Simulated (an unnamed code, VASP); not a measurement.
Two plane-wave programs on FeHO

```
Fe H O
1.0
     2.89258    0.00000    0.00000
     0.00000    2.89258    0.00000
     0.00000    0.00000    7.24514
Fe H O
2 2 2
Direct
  0.00000 0.50000 0.11198
  0.50000 0.00000 0.88802
  0.00000 0.50000 0.48892
  0.50000 0.00000 0.51108
  0.00000 0.50000 0.35425
  0.50000 0.00000 0.64575
```

Change from the starting cell: species swapped into the CaGaN type (P4/nmm, No. 129).

Alike in both runs: functional PBE; k mesh 6 × 6 × 4; occupations gaussian, width 0.1 eV; collinear spin.

The unnamed code relaxed the structure, and its values are those at the end. VASP's run is a single point on that final structure, the one shown.

|  | VASP | unnamed code |
| --- | --- | --- |
| version | VASP 6.6.1 | unnamed code |
| potentials or method | VASP PAW PBE potentials, release 64 (Fe, H, O) | scalar-relativistic, plane waves, PAW |
| plane-wave cutoff (eV) | 520 | 420 |
| valence electrons in the cell | 30 | 46 |

|  | VASP | unnamed code | unnamed code less VASP |
| --- | --- | --- | --- |
| gap on the k mesh at the Fermi level (eV) | none | none | - |
| pressure (GPa) | 0.3 | 0.0 | -0.29 |
| rms of the force components (eV/Å) | 0.056 | 0.003 | -0.0531 |
| net moment per atom (μB) | 1.16 | 1.16 | +0.002 |
| size of the moment on the site where the two differ most (μB) | 3.12 | 2.77 | -0.344 |

Site moments also hang on the region over which each program counts them. A gap of «none» marks a metal or a gap that the smearing closes. VASP's potentials hold 30 valence electrons a cell and the unnamed code's 46, so a difference there can come from the potentials and not from the codes.

The k mesh is coarse, so the values compare programs but aren't converged.

How long it took:

|  | unnamed code | VASP |
| --- | --- | --- |
| wall time | 52 s | not given |
| run on | 1 thread | 1 core |
| processor | AMD EPYC 9R45 (Zen 5) | Intel Xeon 6975P-C (Granite Rapids) |
| launch command | `dft run input.yaml --threads 1 --pin off --max-ram 2560MiB --backend cpu --events-out ev --progress --plain --runs-dir out` | `mpirun -np 1 vasp_std > vasp.out` |

Each time is that of a single run on a host shared with other jobs, which can slow it. The unnamed code's time covers its whole relaxation, of 20 steps. The unnamed code was a development build. These times show the scale of the cost.
